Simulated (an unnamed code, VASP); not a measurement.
BO in VASP and in the unnamed code

File INCAR:

```
  PREC = Accurate
  ENCUT = 600
  EDIFF = 1E-6
  ISMEAR = 0
  SIGMA = 0.1
  LREAL = F
  LASPH = T
  NELM = 60
  ALGO = Normal
  ISIF = 3
  LWAVE = F
  LCHARG = F
  GGA = PE
  IBRION = 2
  NSW = 90
  EDIFFG = -0.04
```

Contents of KPOINTS:

```
Automatic mesh
0
Gamma
  8 8 8
```

POSCAR

```
BO
1.0
    0.0000000000      3.4144226800      2.1159607300
    1.2226652100      0.0000000000      2.1159607300
    1.2226652100      3.4144226800      0.0000000000
B O
1 1
Direct
    0.0000486400      0.0000486400      0.9999513600
    0.6666513600      0.6666513600      0.3333486400
```

Input for the unnamed code:

```yaml
crystal:
  lattice:
    - [0.0, 3.41442268, 2.11596073]
    - [1.22266521, 0.0, 2.11596073]
    - [1.22266521, 3.41442268, 0.0]
  atoms:
    - { symbol: B, position: [4.864e-05, 4.864e-05, 0.99995136] }
    - { symbol: O, position: [0.66665136, 0.66665136, 0.33334864] }
basis:
  ecutwfc: 420
kpoints:
  mp_grid: { grid: [8, 8, 8] }
hamiltonian:
  xc: pbe
scf:
  occupations: { method: gaussian, width: 0.1 }
  lower_state_search: "off"
output:
  forces: true
  stress: true
  eigenvalues: true
relax:
  adjacent_minimum: "off"
  f_tol: 0.04
  max_steps: 70
  cell: { stress_tol: 0.4 }
```

Change from the starting cell: species swapped into the BN type (Fmm2, No. 42).

Alike in both runs: task relaxation of cell and atoms; functional PBE; k mesh 8 × 8 × 8; occupations gaussian, width 0.1 eV; no spin polarisation.

```csv
,VASP,unnamed code
version,VASP 6.6.1,unnamed code
potentials or method,"VASP PAW PBE potentials, release 64 (B, O)","scalar-relativistic, plane waves, PAW"
plane-wave cutoff (eV),600,420
valence electrons in the cell,9,9
```

```tsv
	VASP	unnamed code	unnamed code less VASP
gap on the k mesh at the Fermi level, each at its own relaxed structure (eV)	none	none	-
relaxed volume (Å³/atom)	8.77	8.92	+0.142
relaxed length of the cell vector where the two differ most in proportion (Å)	3.388	3.439	+0.0503
```

A gap of «none» marks a metal or a gap that the smearing closes.

The k mesh is coarse, so the values compare programs but aren't converged.

Run times:

- unnamed code: 17 s of wall time on 1 thread of an Arm Neoverse V2, started by `dft run input.yaml --threads 1 --pin off --max-ram 2048MiB --backend cpu --events-out ev --progress --plain --runs-dir out`.

Each run was timed once on a host shared with other jobs, which can slow it. The unnamed code's time covers its whole relaxation, of 8 steps. The unnamed code was a development build. These times show the scale of the cost.
